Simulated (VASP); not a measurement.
**CoOF6: single point with r2SCAN+U**

The system is CoOF6.

```xyz
8
Lattice="5.2827 0.0000 0.0000 -2.6414 4.5750 0.0000 -2.6414 1.5250 4.5044" Properties=species:S:1:pos:R:3 pbc="T T T"
Co    0.0000    0.0000    0.0000
O     0.0000    3.0500    2.2522
F    -0.4358    1.5235    1.1351
F     1.5399    3.4358    1.1351
F    -1.1041    4.1907    1.1351
F     0.4358    4.5765    3.3693
F    -1.5399    2.6642    3.3693
F     1.1041    1.9093    3.3693
```

```yaml
Program: VASP 6.6.1
Task: single point
Functional: r2SCAN
Potentials_or_basis: VASP PAW PBE potentials, release 64 (Co, O, F)
Cutoff: 520 eV
k_mesh: 5 × 5 × 5
Occupations: gaussian, width 0.0118 eV
Spin: no spin polarisation
Hubbard_terms: Co d U = 5.0 eV
Dipole_correction: no
Further_INCAR_settings: ALGO = Normal; EDIFF = 1e-06; NBANDS = 38
```

The pressure is -12.4 GPa. The largest force is 0.567 eV/Å and the band gap on the k mesh is zero (an odd number of electrons rules out a gap without spin polarisation).

Forces in eV/Å, atoms in the order of the input:
```
Co   0.000  0.000  0.000
O    0.000  0.000  0.000
F    0.053 -0.436 -0.359
F    0.351  0.264 -0.359
F   -0.404  0.172 -0.359
F   -0.053  0.436  0.359
F   -0.351 -0.264  0.359
F    0.404 -0.172  0.359
```

Stress tensor (GPa, compression positive):
```
-11.92   0.00   0.00
  0.00 -11.92   0.00
  0.00   0.00 -13.39
```

Levels at points of the mesh, in eV from the Fermi level:
```csv
k point,band 26,band 27,band 28,band 29,band 30,band 31
"(0.00, 0.00, 0.00)",-1.02,-0.94,-0.94,0.26,0.26,0.35
```

Eigenvalues of the final occupation matrices:
```tsv
site	spin	trace	eigenvalues
site 1 d	1	3.50	0.28 0.28 0.98 0.98 0.98
site 1 d	2	3.50	0.28 0.28 0.98 0.98 0.98
```

Run time: 10 min on 1 thread of Intel(R) Xeon(R) Platinum 8259CL CPU @ 2.50GHz (Skylake/Cascade Lake), with other jobs on the host, peak memory 0.3 GiB.

Caveat: the cell stands under tension; the PAW data sets were made with another functional, which shifts forces and pressure a little; an odd number of electrons without spin polarisation forces a metal; a magnetic or distorted state may lie lower; the run has no spin polarisation; U without spin polarisation on a metal has little footing. Spin polarisation is off, so any magnetic state and its effect on volume and gap are missing.
